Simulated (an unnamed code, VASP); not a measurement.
Ta8AlN8 in VASP and in the unnamed code

Contents of INCAR:

```
SYSTEM = Ta8AlN8
ALGO = Normal ; EDIFF = 1E-6
ENCUT = 520 ; GGA = PS
GGA_COMPAT = .FALSE. ; ISIF = 2
ISMEAR = 1 ; LASPH = .TRUE.
LCHARG = .FALSE. ; LREAL = .FALSE.
LWAVE = .FALSE. ; NBANDS = 80
NELM = 120 ; PREC = Accurate
SIGMA = 0.1
```

The input KPOINTS:

```
k-points
0
G
  4 4 4
  0 0 0
```

File POSCAR:

```
Ta8AlN8
1.0
    0.0000000000      4.4157308800      4.4157308800
    4.4157308800      0.0000000000      4.4157308800
    4.4157308800      4.4157308800      0.0000000000
Ta N Al
8 8 1
Direct
    0.2846168000      0.2814456700      0.1732859400
    0.2846556100      0.2814854600      0.7617007700
    0.2347296500      0.7686649900      0.2489047500
    0.2846881600      0.6931007300      0.7617056600
    0.7717970400      0.2315935800      0.2489022800
    0.6962554200      0.2815386200      0.7617389700
    0.7718828000      0.7687103700      0.2487963300
    0.7717779800      0.7686522200      0.7117681800
    0.0208939900      0.0177634400     -0.0352957100
    0.0208428600      0.0176969500      0.4978661300
   -0.0244692300      0.5217618600      0.0019054400
    0.0208438800      0.4845041700      0.4979028600
    0.5249146800     -0.0276314900      0.0019218500
    0.4876533400      0.0176729600      0.4978861100
    0.5248704500      0.5217452500      0.0019827300
    0.5249215900      0.5217592600      0.4525808100
    0.1375447400      0.1343992600      0.6145944600
```

Input for the unnamed code:

```yaml
crystal:
  lattice:
    - [0.0, 4.41573088, 4.41573088]
    - [4.41573088, 0.0, 4.41573088]
    - [4.41573088, 4.41573088, 0.0]
  atoms:
    - { symbol: Ta, position: [0.28461679, 0.28144567, 0.17328594] }
    - { symbol: "N", position: [0.02089399, 0.01776345, -0.03529571] }
    - { symbol: Ta, position: [0.28465561, 0.28148546, 0.76170078] }
    - { symbol: "N", position: [0.02084285, 0.01769695, 0.49786613] }
    - { symbol: Ta, position: [0.23472965, 0.76866498, 0.24890475] }
    - { symbol: "N", position: [-0.02446923, 0.52176187, 0.00190544] }
    - { symbol: Ta, position: [0.28468817, 0.69310073, 0.76170565] }
    - { symbol: "N", position: [0.02084388, 0.48450417, 0.49790287] }
    - { symbol: Ta, position: [0.77179704, 0.23159359, 0.24890228] }
    - { symbol: "N", position: [0.52491468, -0.02763149, 0.00192186] }
    - { symbol: Ta, position: [0.69625542, 0.28153862, 0.76173896] }
    - { symbol: "N", position: [0.48765334, 0.01767296, 0.49788611] }
    - { symbol: Ta, position: [0.77188281, 0.76871037, 0.24879633] }
    - { symbol: "N", position: [0.52487046, 0.52174525, 0.00198273] }
    - { symbol: Ta, position: [0.77177798, 0.76865222, 0.71176818] }
    - { symbol: "N", position: [0.52492159, 0.52175926, 0.4525808] }
    - { symbol: Al, position: [0.13754474, 0.13439926, 0.61459446] }
basis:
  ecutwfc: 420
  xc_grid: 2
hamiltonian:
  xc: pbesol
  pseudopotentials: { kind: paw, paw: { folder: soft_1 } }
kpoints:
  mp_grid: { grid: [4, 4, 4] }
scf:
  occupations: { method: methfessel_paxton, width: 0.1 }
  max_iter: 140
output:
  forces: true
  eigenvalues: true
checkpoint:
  write: "../q0.end.pbesol.run"
  compress: false
  write_wavefunctions: false
  write_every: 100000
```

Alike in both runs: task single point; functional PBEsol; k mesh 4 × 4 × 4; occupations methfessel-paxton of order 1, width 0.1 eV; no spin polarisation.

|  | VASP | unnamed code |
| --- | --- | --- |
| version | VASP 6.6.1 | unnamed code |
| potentials or method | VASP PAW PBE potentials, release 64 (Ta_pv, N, Al) | plane-wave PAW DFT |
| plane-wave cutoff (eV) | 520 | 420 |
| valence electrons in the cell | 131 | 147 |

The unnamed code gave:

| Property | Result |
| --- | --- |
| rms of the force components (eV/Å) | 0.061 |

Question: What did VASP give for the same quantities?

Answer: rms of the force components (eV/Å): 0.051.

VASP's potentials were made for PBE, not for PBEsol, and the unnamed code warns of the same on its side. The functional is the same, so the differences come from potentials, cutoffs and numerics. VASP's potentials hold 131 valence electrons a cell and the unnamed code's 147, so a difference there can come from the potentials and not from the codes. The unnamed code's warnings: near symmetry operation missed by atoms.

Neither program's run includes spin-orbit coupling.

Cost of the runs:

|  | VASP | unnamed code |
| --- | --- | --- |
| wall time | not given | 13 s |
| run on | 1 core | 8 threads |
| processor | Intel Xeon 8259CL | Intel Xeon at 2.5 GHz (Skylake/Cascade Lake) |
| launch command | `mpirun -np 1 vasp_std > vasp.out` | `dft run input.yaml --threads 8 --pin off --max-ram 19783MiB --backend cpu --events-out ev --progress --plain --runs-dir out` |

Each time is that of a single run on a host shared with other jobs, which can slow it. A time includes anything else that the run computed. The unnamed code was a development build.
